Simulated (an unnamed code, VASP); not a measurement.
**Two plane-wave programs on Li**

INCAR

```
SYSTEM = Li
  ALGO = Normal
  EDIFF = 1E-7
  EDIFFG = -0.005
  ENCUT = 600
  GGA = PS
  IBRION = 2
  ISIF = 3
  ISMEAR = 0
  LASPH = .TRUE.
  LCHARG = .FALSE.
  LREAL = .FALSE.
  LWAVE = .FALSE.
  NELM = 100
  NSW = 100
  PREC = Accurate
  SIGMA = 0.1
```

Contents of KPOINTS:

```
k-points
0
G
  16 16 16
  0 0 0
```

File POSCAR:

```
Li
1.0
    0.0000000000      2.1668323349      2.1668323349
    2.1668323349      0.0000000000      2.1668323349
    2.1668323349      2.1668323349      0.0000000000
Li
1
Direct
    0.0000000000      0.0000000000      0.0000000000
```

Input for the unnamed code:

```yaml
crystal:
  lattice:
    - [0.0, 2.1668323349, 2.1668323349]
    - [2.1668323349, 0.0, 2.1668323349]
    - [2.1668323349, 2.1668323349, 0.0]
  atoms:
    - { symbol: Li, position: [0.0, 0.0, 0.0] }
basis:
  ecutwfc: 420
kpoints:
  mp_grid: { grid: [16, 16, 16] }
hamiltonian:
  xc: pbesol
scf:
  occupations: { method: gaussian, width: 0.1 }
output:
  forces: true
  stress: true
  eigenvalues: true
relax:
  adjacent_minimum: "off"
  f_tol: 0.005
  max_steps: 80
  cell: { stress_tol: 0.05 }
```

Alike in both runs: task relaxation of cell and atoms; functional PBEsol; k mesh 16 × 16 × 16; occupations gaussian, width 0.1 eV; no spin polarisation.

```csv
,VASP,unnamed code
version,VASP 6.6.1,unnamed code
potentials or method,"VASP PAW PBE potentials, release 64 (Li_sv)","scalar-relativistic, plane waves, PAW"
plane-wave cutoff (eV),600,420
valence electrons in the cell,3,3
```

```csv
,VASP,unnamed code,unnamed code less VASP
"gap on the k mesh at the Fermi level, each at its own relaxed structure (eV)",none,none,-
relaxed volume (Å³/atom),20.00,20.18,+0.177
relaxed length of the cell vector where the two differ most in proportion (Å),3.047,3.056,+0.0089
```

VASP's potentials were made for PBE, not for PBEsol. A gap of «none» marks a metal or a gap that the smearing closes.

Noted on VASP's run: the cutoff is under 1.25 times that of the potentials, so the pressure is a little rough.
